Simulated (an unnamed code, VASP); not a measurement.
Te in VASP and in the unnamed code

The input INCAR:

```
PREC = Accurate
ENCUT = 520
EDIFF = 1E-7
ISMEAR = -1
SIGMA = 0.05
LREAL = False
LASPH = True
NELM = 100
ALGO = Normal
ISIF = 2
LWAVE = False
LCHARG = False
GGA = PE
NBANDS = 16
```

Contents of KPOINTS:

```
Automatic mesh
0
Gamma
  7 7 5
```

Contents of POSCAR:

```
Te
1.0
    4.3561508544      0.0000000000      0.0000000000
   -2.1780754272      3.7725373027      0.0000000000
    0.0000000000      0.0000000000      5.7941734662
Te
3
Direct
    0.7310000000      0.7310000000      0.5000000000
    0.0000000000      0.2690000000      0.8333333333
    0.2690000000      0.0000000000      0.1666666667
```

input.yaml

```yaml
crystal:
  lattice:
    - [4.3561508544, 0.0, 0.0]
    - [-2.1780754272, 3.7725373027, 0.0]
    - [0.0, 0.0, 5.7941734662]
  atoms:
    - { symbol: Te, position: [0.731, 0.731, 0.5] }
    - { symbol: Te, position: [0.0, 0.269, 0.8333333333] }
    - { symbol: Te, position: [0.269, 0.0, 0.1666666667] }
kpoints:
  mp_grid: { grid: [7, 7, 5] }
scf:
  occupations: { method: fermi_dirac, width: 0.05 }
hamiltonian:
  xc: pbe
  pseudopotentials: { kind: all_electron, lapw: { basis_error: 0.001 } }
output:
  forces: true
  stress: true
  eigenvalues: true
```

Change from the starting cell: volume scaled by 0.94.

Alike in both runs: task single point; functional PBE; k mesh 7 × 7 × 5; occupations fermi-dirac, width 0.05 eV; no spin polarisation.

|  | VASP | unnamed code |
| --- | --- | --- |
| version | VASP 6.6.1 | unnamed code |
| potentials or method | VASP PAW PBE potentials, release 64 (Te), cutoff 520 eV | all-electron LAPW, scalar-relativistic |

VASP gave:

* gap on the k mesh at the Fermi level (eV): 0.61
* least direct gap on the mesh (eV): 0.83
* pressure (GPa): 5.5
* traceless stress, the component that is largest in VASP (GPa): 1.44
* rms of the force components (eV/Å): 0.317

Which values does the unnamed code return?

gap on the k mesh at the Fermi level (eV): 0.61; least direct gap on the mesh (eV): 0.84; pressure (GPa): 5.4; traceless stress, the component that is largest in VASP (GPa): 1.40; rms of the force components (eV/Å): 0.304.

Atom by atom the forces differ by 0.014 eV/Å (rms over components). The unnamed code ran all-electron here, and VASP with PAW potentials.

Spin-orbit coupling is off throughout.

Cost of the runs:

- unnamed code: 26 s of wall time on 2 threads of an Intel Xeon Platinum 8488C (Sapphire Rapids), started by `dft run input.yaml --threads 2 --pin off --max-ram 5120MiB --backend cpu --events-out ev --progress --plain --runs-dir out`.

Each time is that of a single run on a shared host, so it is rough. A time includes anything else that the run computed. The unnamed code was a development build.
